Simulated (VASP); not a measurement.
The system is MgZr2O3.

```
Mg Zr O
1.0
     3.15426    0.00000    0.00000
    -1.57713    2.73167    0.00000
     0.00000    0.00000    8.05180
Mg Zr O
1 2 3
Direct
  0.00000 0.00000 0.50000
  0.33333 0.66667 0.16470
  0.66667 0.33333 0.83530
  0.33333 0.66667 0.66500
  0.66667 0.33333 0.33500
  0.00000 0.00000 0.00000
```

The cell was generated, and may not be a known phase.

* Program: VASP 6.6.1
* Task: relaxation of cell and atoms
* Functional: PBE
* Potentials or basis: VASP PAW PBE potentials, release 64 (Mg, Zr_sv, O)
* Cutoff: 600 eV
* k mesh: 4 × 4 × 2
* Occupations: gaussian, width 0.15 eV
* Spin: no spin polarisation

At the start: pressure 2.7 GPa; volume 11.56 Å³/atom.

**Question.** How do energy, volume and symmetry change on relaxing?

**Answer.** Over 8 steps the energy falls by 63.5 meV/atom and the volume is 11.52 Å³/atom (-0.4 %); space group P-3m1 (No. 164, to 0.1 Å) before and after.

Step by step:
```tsv
step	energy change (eV)	largest force (eV/Å)	pressure (GPa)	volume (Å³)
1	0.0000	2.0507	2.75	69.38
2	-0.2943	0.6266	-4.00	71.39
3	-0.2990	0.4942	-3.57	71.17
4	-0.3482	0.7143	1.60	68.86
5	-0.3482	0.7116	1.55	68.88
6	-0.3796	0.0490	0.58	68.78
7	-0.3798	0.0396	0.50	68.77
8	-0.3813	0.0317	-0.44	69.13
```

Final structure:
```yaml
crystal:
  lattice:
    - [3.15327, 0.00000, 0.00000]
    - [-1.57664, 2.73081, 0.00000]
    - [0.00000, 0.00000, 8.02789]
  atoms:
    - { symbol: Mg, position: [0.00000, 0.00000, 0.50000] }
    - { symbol: Zr, position: [0.33333, 0.66667, 0.16265] }
    - { symbol: Zr, position: [0.66667, 0.33333, 0.83735] }
    - { symbol: O, position: [0.33333, 0.66667, 0.64534] }
    - { symbol: O, position: [0.66667, 0.33333, 0.35466] }
    - { symbol: O, position: [0.00000, 0.00000, 0.00000] }
```

Caveat: the k points lie up to 0.58 Å⁻¹ apart in the final cell.

The PBE cell relaxation behind this (6 atoms in its input) took 4.9 min on one MPI rank of Intel Xeon 8259CL. Launch command: `mpirun -np 1 vasp_std > vasp.out`. The host was shared, so the time is rough.
